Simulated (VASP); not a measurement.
Runs of VASP 6.6.1 on Be. The structure is that of space group P6/mmm (No. 191), or close to it. The cells are those of the table. This isn't the form of Be at room conditions, which is hcp.

```csv
task,cell,gap on the mesh (eV),pressure (GPa)
single point,"a = 1.841, b = 1.841, c = 1.836 Å, angles 90.0, 90.0, 120.0°, 1 atom",none,119.9
single point,"a = 2.122, b = 2.122, c = 2.387 Å, angles 90.0, 90.0, 120.0°, 1 atom",none,(a)
relaxation of shape and atoms at fixed volume,"relaxed from a = 1.642, b = 1.642, c = 1.887 Å, angles 90.0, 90.0, 120.0°, 1 atom",none,221.6
single point,"a = 1.690, b = 1.690, c = 1.585 Å, angles 90.0, 90.0, 120.0°, 1 atom",none,305.8
```

Alike in all rows: level PBE; potentials or basis VASP PAW PBE potentials, release 64 (Be); no spin polarisation; k mesh 20 × 20 × 18; cutoff (eV) 600; smearing fermi-dirac 0.05 eV.

**Question.** Estimate the missing entries.

**Answer.** (a) 3.7.

Caveats: the cell stands under pressure (at least some runs).

A gap of «none» marks levels without a gap at the run's occupations.

Wall times: PBE single point (3 runs), 10 to 21 s each; PBE cell relaxation, 2.1 min. They ran on one MPI rank of Intel Xeon (Emerald Rapids) or Intel Xeon 8481C. Launch command: `mpirun -np 1 vasp_std > vasp.out`. This isn't a like-for-like benchmark. The hosts were shared with other jobs, which can slow a run.
